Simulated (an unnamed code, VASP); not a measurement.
**One calculation of Ti3Al, two programs**

```
Ti Al
1.0
     2.92754    0.00000    0.00000
    -1.46377    2.53533    0.00000
     0.00000    0.00000    9.22636
Ti Al
3 1
Direct
  0.66667 0.33333 0.00000
  0.33333 0.66667 0.75059
  0.33333 0.66667 0.24941
  0.66667 0.33333 0.50000
```

Alike in both runs: task single point; functional r2SCAN; dispersion rVV10; k mesh 9 × 9 × 2; occupations gaussian, width 0.1 eV; no spin polarisation.

```csv
,VASP,unnamed code
version,VASP 6.6.1,unnamed code
potentials or method,"VASP PAW PBE potentials, release 64 (Ti_sv, Al)","scalar-relativistic, plane waves, PAW"
plane-wave cutoff (eV),520,500
valence electrons in the cell,39,39
```

The unnamed code gave:

| Property | Result |
| --- | --- |
| gap on the k mesh at the Fermi level (eV) | none |
| pressure (GPa) | -1.5 |
| traceless stress, the component that is largest in VASP (GPa) | -0.28 |
| rms of the force components (eV/Å) | 0.005 |

Which values does VASP return?

gap on the k mesh at the Fermi level (eV): none; pressure (GPa): -1.3; traceless stress, the component that is largest in VASP (GPa): -0.28; rms of the force components (eV/Å): 0.001.

VASP's potentials were made for PBE, not for r2SCAN. Atom by atom the forces differ by 0.006 eV/Å (rms over components). A gap of «none» marks a metal or a gap that the smearing closes.

Time and hardware:

|  | VASP | unnamed code |
| --- | --- | --- |
| wall time | not given | 11 s |
| run on | 1 core | 2 threads |
| processor | Intel Xeon Platinum 8375C (Ice Lake) | Intel Xeon Platinum 8259CL (Skylake/Cascade Lake) |
| launch command | `mpirun -np 1 vasp_std > vasp.out` | `dft run input.yaml --threads 2 --pin off --max-ram 5120MiB --backend cpu --events-out ev --progress --plain --runs-dir out` |

Each time is that of a single run on a shared host, so it is rough. A time includes anything else that the run computed. The unnamed code was a development build.
